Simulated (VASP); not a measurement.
Here is a VASP 6.6.1 calculation.

File INCAR:

```
PREC = Accurate
ENCUT = 500
EDIFF = 1E-6
ISMEAR = -1
SIGMA = 0.05
LREAL = False
LASPH = True
NELM = 120
ALGO = Normal
ISIF = 2
LWAVE = False
LCHARG = False
GGA = PE
NBANDS = 18
GGA_COMPAT = False
```

KPOINTS

```
regular mesh
0
Gamma
  5 5 5
```

Contents of POSCAR:

```
Al3Pd
1.0
    3.9619993578      0.0000000000      0.0000000000
    0.0000000000      3.9619993578      0.0000000000
    0.0000000000      0.0000000000      3.9619993578
Pd Al
1 3
Direct
    0.0000000000      0.0000000000      0.0000000000
    0.0000000000      0.5000000000      0.5000000000
    0.5000000000      0.0000000000      0.5000000000
    0.5000000000      0.5000000000      0.0000000000
```

Potentials or basis: VASP PAW PBE potentials, release 64 (Pd, Al).

Run with:

```bash
$ cat potpaw_PBE.64/Pd/POTCAR potpaw_PBE.64/Al/POTCAR > POTCAR
$ mpirun -np 1 vasp_std > vasp.out
```

Question: Estimate the pressure.

Answer: 0.0 GPa.

Question: What does it give for the band gap on the k mesh?

Answer: Zero (an odd number of electrons rules out a gap without spin polarisation).

Cost: the PBE single point behind this (4 atoms in its input) needed 12 s of wall time on one MPI rank of Intel Xeon 8481C. The host was shared with other jobs, which can slow a run.
